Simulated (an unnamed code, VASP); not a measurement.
Al3Ru2 in VASP and in the unnamed code

File INCAR:

```
ALGO     = Normal         # electronic algorithm
EDIFF    = 1E-6           # SCF threshold, eV
ENCUT    = 560            # plane-wave cutoff, eV
GGA      = PE             # functional
GGA_COMPAT= F            
ISIF     = 2              # what is computed and relaxed
ISMEAR   = 0              # smearing method
LASPH    = T              # aspherical terms in the spheres
LCHARG   = F              # write CHGCAR
LREAL    = F              # projectors in reciprocal space
LWAVE    = F              # write WAVECAR
NBANDS   = 52             # bands
NELM     = 120            # most SCF steps
PREC     = Accurate       # precision mode
SIGMA    = 0.1            # smearing width, eV
```

The input KPOINTS:

```
k-points
0
Gamma
  3 3 6
```

POSCAR

```
Al3Ru2
1.0
    7.1044020700      0.0000000000      0.0000000000
   -3.5522010300      6.1525926700      0.0000000000
    0.0000000000      0.0000000000      3.5463370700
Al Ru
6 4
Direct
    0.3847000000      0.0915000000      0.2500000000
    0.2932000000      0.3847000000      0.7500000000
    0.9085000000      0.2932000000      0.2500000000
    0.6153000000      0.9085000000      0.7500000000
    0.7068000000      0.6153000000      0.2500000000
    0.0915000000      0.7068000000      0.7500000000
    0.0000000000      0.0000000000      0.0000000000
    0.0000000000      0.0000000000      0.5000000000
    0.3333333300      0.6666666700      0.2500000000
    0.6666666700      0.3333333300      0.7500000000
```

Input for the unnamed code:

```yaml
crystal:
  lattice:
    - [7.10440207, 0.0, 0.0]
    - [-3.55220103, 6.15259267, 0.0]
    - [0.0, 0.0, 3.54633707]
  atoms:
    - { symbol: Al, position: [0.3847, 0.0915, 0.25] }
    - { symbol: Al, position: [0.2932, 0.3847, 0.75] }
    - { symbol: Al, position: [0.9085, 0.2932, 0.25] }
    - { symbol: Al, position: [0.6153, 0.9085, 0.75] }
    - { symbol: Al, position: [0.7068, 0.6153, 0.25] }
    - { symbol: Al, position: [0.0915, 0.7068, 0.75] }
    - { symbol: Ru, position: [0.0, 0.0, 0.0] }
    - { symbol: Ru, position: [0.0, 0.0, 0.5] }
    - { symbol: Ru, position: [0.33333333, 0.66666667, 0.25] }
    - { symbol: Ru, position: [0.66666667, 0.33333333, 0.75] }
basis:
  ecutwfc: 420
kpoints:
  mp_grid: { grid: [3, 3, 6] }
hamiltonian:
  xc: pbe
scf:
  occupations: { method: gaussian, width: 0.1 }
  lower_state_search: "off"
output:
  forces: true
  stress: true
  eigenvalues: true
```

Change from the starting cell: species swapped into the Er3Ru2 type (P6_3/m, No. 176).

Alike in both runs: task single point; functional PBE; k mesh 3 × 3 × 6; occupations gaussian, width 0.1 eV; no spin polarisation.

```csv
,VASP,unnamed code
version,VASP 6.6.1,unnamed code
potentials or method,"VASP PAW PBE potentials, release 64 (Al, Ru_sv), cutoff 560 eV","scalar-relativistic, plane waves, PAW"
valence electrons in the cell,82,82
```

The unnamed code gave:

```
gap on the k mesh at the Fermi level (eV) : none
rms of the force components (eV/Å)        : 0.618
```

Estimate VASP's values.

gap on the k mesh at the Fermi level (eV): none; rms of the force components (eV/Å): 0.615.

Atom by atom the forces differ by 0.004 eV/Å (rms over components). A gap of «none» marks a metal or a gap that the smearing closes. The functional is the same, so the differences come from potentials, cutoffs and numerics.

Run times:

- unnamed code: 13 s of wall time on 1 thread of an Intel Xeon at 2.5 GHz (Skylake/Cascade Lake), started by `dft run input.yaml --threads 1 --pin off --max-ram 2560MiB --backend cpu --events-out ev --progress --plain --runs-dir out`.

Each time is that of a single run on a shared host, so it is rough. A time includes anything else that the run computed. The unnamed code was a development build. These times show the scale of the cost.
